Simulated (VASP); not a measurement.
B2O: single point with RPBE+D4

B2O:

```
B O
1.0
     2.54135    0.00000    0.00000
    -1.27068    2.20088    0.00000
     0.00000    0.00000    9.05035
B O
4 2
Direct
  0.00000 0.00000 0.40438
  0.00000 0.00000 0.59562
  0.66667 0.33333 0.03089
  0.33333 0.66667 0.96911
  0.66667 0.33333 0.34294
  0.33333 0.66667 0.65706
```

* Program: VASP 6.6.1
* Task: single point
* Functional: RPBE
* Dispersion: D4
* Potentials or basis: VASP PAW PBE potentials, release 64 (B, O)
* Cutoff: 600 eV
* k mesh: 10 × 10 × 4
* Occupations: gaussian, width 0.05 eV
* Spin: no spin polarisation
* Dipole correction: no
* Further INCAR settings: ALGO = Normal; EDIFF = 1e-06; NBANDS = 21

```json
{"Pressure": "1.6 GPa", "Largest force": "0.021 eV/Å", "Band gap on the k mesh": "zero (bands 12 and 13 overlap by 4.49 eV)", "Dispersion energy per atom": "-0.397 eV"}
```

Forces on the atoms (eV/Å):
```
B    0.000  0.000 -0.021
B    0.000  0.000  0.021
B    0.000  0.000 -0.011
B    0.000  0.000  0.011
O    0.000  0.000  0.013
O    0.000  0.000 -0.013
```

Stress tensor (GPa, compression positive):
```
1.74 0.00 0.00
0.00 1.74 0.00
0.00 0.00 1.26
```

Levels at points of the mesh, in eV from the Fermi level:
```
           k point  band 10  band 11  band 12  band 13  band 14  band 15
(0.00, 0.00, 0.00)    -4.42    -2.70     3.60     3.60     3.84     3.96
(0.50, 0.00, 0.00)    -6.97    -3.96    -0.21     0.71     1.57     3.16
(0.00, 0.00, 0.50)    -5.21    -2.07     3.24     3.60     3.60     4.59
(0.50, 0.00, 0.50)    -7.05    -3.91    -0.21     0.54     2.02     2.74
```

It took 31 s on 1 thread of Intel Xeon 8481C (shared host), peak memory 0.2 GiB.

Caveat: the PAW data sets were made with another functional, which shifts forces and pressure a little.
